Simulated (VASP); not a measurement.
AlPt: relaxation of cell and atoms with PBEsol+D3(BJ)

AlPt:

```
Al Pt
1.0
     3.09155    0.00000    0.00000
     0.00000    3.09155    0.00000
     0.00000    0.00000    3.09155
Al Pt
1 1
Cartesian
  0.0000 0.0000 0.0000
  1.5458 1.5458 1.5458
```

```
Program                : VASP 6.6.1
Task                   : relaxation of cell and atoms
Functional             : PBEsol
Dispersion             : D3(BJ)
Potentials or basis    : VASP PAW PBE potentials, release 64 (Al, Pt)
Cutoff                 : 500 eV
k mesh                 : 13 × 13 × 13
Occupations            : methfessel-paxton, width 0.15 eV
Spin                   : no spin polarisation
Dipole correction      : no
Further INCAR settings : ALGO = Normal; EDIFF = 1e-07; IBRION = 2; EDIFFG = -0.02; NSW = 80; ISIF = 3
```

The relaxed volume is 13.90 Å³/atom and the relaxed cell is a = 3.030 Å, b = 3.030 Å, c = 3.030 Å, α = 90.00°, β = 90.00°, γ = 90.00°. The space group after relaxing (to 0.1 Å) is Pm-3m (No. 221), the energy gained by relaxing is 33.9 meV/atom and the ionic steps are 4. The pressure after relaxing is -0.1 GPa and the band gap on the k mesh is zero (an odd number of electrons rules out a gap without spin polarisation). The dispersion energy per atom is -0.571 eV.

Step by step:
| step | energy change (eV) | largest force (eV/Å) | pressure (GPa) | volume (Å³) |
| --- | --- | --- | --- | --- |
| 1 | 0.0000 | 0.0000 | -11.69 | 29.55 |
| 2 | 0.1377 | 0.0000 | 27.49 | 25.17 |
| 3 | -0.0677 | 0.0000 | -0.38 | 27.85 |
| 4 | -0.0677 | 0.0000 | -0.05 | 27.81 |

Final structure:
```
CELL_PARAMETERS angstrom
3.02953 0.00000 0.00000
0.00000 3.02953 0.00000
0.00000 0.00000 3.02953
ATOMIC_POSITIONS crystal
Al 0.00000 0.00000 0.00000
Pt 0.50000 0.50000 0.50000
```

Levels at points of the mesh, in eV from the Fermi level:
| k point | band 2 | band 3 | band 4 | band 5 | band 6 | band 7 | band 8 | band 9 | band 10 |
| --- | --- | --- | --- | --- | --- | --- | --- | --- | --- |
| (0.00, 0.00, 0.00) | -6.09 | -6.09 | -2.80 | -2.80 | -2.80 | 3.93 | 3.93 | 3.93 | 9.24 |

Run time: 33 s on 1 thread of Intel Xeon 8481C, with other jobs on the host, peak memory 0.18 GiB.

Caveat: the PAW data sets were made with another functional, which shifts forces and pressure a little; spin-orbit coupling is left out, which moves the levels of the heavy elements.
